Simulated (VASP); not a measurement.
Runs of VASP 6.6.1 on Si. The structure is that of space group Fd-3m (No. 227), or close to it. The cells are those of the table. 

```csv
task,cell,gap on the mesh (eV),pressure (GPa)
electric field gradients,"a = 3.868 Å, angles 60.0°, 2 atoms",0.64,-0.1
single point,"a = 3.868 Å, angles 60.0°, 2 atoms",0.64,-0.1
electric field gradients,"a = 3.931 Å, angles 60.0°, 2 atoms",0.71,-3.9
single point,"a = 3.835 Å, angles 60.0°, 2 atoms",(a),2.3
single point,"a = 3.802 Å, angles 60.0°, 2 atoms",0.55,(b)
```

Alike in all rows: level PBE; potentials or basis VASP PAW PBE potentials, release 64 (Si); no spin polarisation; k mesh 13 × 13 × 13; cutoff (eV) 520; smearing fermi-dirac 0.05 eV.

Estimate the missing entries.

(a) 0.59; (b) 5.0.

Caveats: an odd mesh through Γ misses points on the zone boundary, where band edges can lie; the cell stands under tension (at least some runs); the cell stands under pressure (at least some runs).

Cost: 5 timed runs behind this (inputs of 2 atoms) took 14 to 27 s of wall time each (median 22 s), on one MPI rank of Intel Xeon Platinum 8488C (Sapphire Rapids). Launch command: `mpirun -np 1 vasp_std > vasp.out`. The hosts were shared, so the times are rough.
